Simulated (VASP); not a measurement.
Ta, 1 atom in the cell. Symmetry: Fm-3m, No. 225, cubic system. The conventional cell has a = 4.223 Å, b = 4.223 Å, c = 4.223 Å, α = 90.00°, β = 90.00°, γ = 90.00°. Within 3.9 Å of Ta (site symmetry m-3m) lie 12 Ta at 2.99 Å. 

* Program: VASP 6.6.1
* Task: density of states
* Functional: PBE
* Potentials or basis: VASP PAW PBE potentials, release 64 (Ta_pv)
* Cutoff: 520 eV
* k mesh: 14 × 14 × 14
* Occupations: fermi-dirac, width 0.05 eV
* Spin: no spin polarisation
* Dipole correction: no
* k mesh for the DOS: 21 × 21 × 21
* Occupations for the DOS: tetrahedron
* Further INCAR settings: ALGO = Normal; EDIFF = 1e-06; NBANDS = 12

Potentials or basis: VASP PAW PBE potentials, release 64 (Ta_pv).

Launch:

```bash
$ cat potpaw_PBE.64/Ta_pv/POTCAR > POTCAR
$ cp INCAR.step1 INCAR
$ cp KPOINTS.step1 KPOINTS
$ mpirun -np 1 vasp_std > vasp.out
$ cp INCAR.step2 INCAR
$ cp KPOINTS.step2 KPOINTS
$ mpirun -np 1 vasp_std > vasp.out
```

Hardware: 1 thread of AMD EPYC 7R43 64-Core Processor (Zen 3), on a shared host.

Q: How long does it take, and how much memory?

A: Wall time 55 s on 1 thread of AMD EPYC 7R43 64-Core Processor (Zen 3), with other jobs on the host, peak memory 0.15 GiB. Counts: k points 286.
